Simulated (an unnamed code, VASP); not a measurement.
# Two plane-wave programs on Si5Br2

```
Si Br
1.0
     4.50099    0.00000    0.00000
     0.00000    4.77029    0.00000
     0.00000    0.00000    7.61019
Si Br
5 2
Cartesian
  0.0000 0.0000 2.4276
  0.0000 0.0000 5.1825
  2.2505 2.3851 3.8051
  2.2505 0.0000 0.0000
  0.0000 2.3851 0.0000
  2.2505 0.0000 3.8051
  0.0000 0.0000 0.0000
```

Change from the starting cell: species swapped into the Ta2O5 type (Pmmm, No. 47).

Alike in both runs: task relaxation of cell and atoms; functional PBE; k mesh 4 × 4 × 2; occupations gaussian, width 0.1 eV; no spin polarisation.

|  | VASP | unnamed code |
| --- | --- | --- |
| version | VASP 6.6.1 | unnamed code |
| potentials or method | VASP PAW PBE potentials, release 64 (Si, Br), cutoff 600 eV | scalar-relativistic, plane waves, PAW |
| valence electrons in the cell | 34 | 34 |

```tsv
	VASP	unnamed code	unnamed code less VASP
gap on the k mesh at the Fermi level, each at its own relaxed structure (eV)	none	none	-
relaxed volume (Å³/atom)	31.06	30.94	-0.119
relaxed cell length with the largest relative difference (Å)	5.264	5.251	-0.0125
```

A gap of «none» marks a metal or a gap that the smearing closes.

The k mesh is coarse, so the values compare programs but aren't converged. Noted on VASP's run: the volume moved by over 15 %.

How long it took:

|  | VASP | unnamed code |
| --- | --- | --- |
| wall time | not given | 20 s |
| run on | 1 core | 1 thread |
| processor | Intel Xeon 6975P-C (Granite Rapids) | Intel Xeon 6975P-C (Granite Rapids) |
| launch command | `mpirun -np 1 vasp_std > vasp.out` | `dft run input.yaml --threads 1 --pin off --max-ram 2560MiB --backend cpu --events-out ev --progress --plain --runs-dir out` |

Each run was timed once on a shared host, so it is rough. The unnamed code's time covers its whole relaxation, of 7 steps. The unnamed code was a development build.
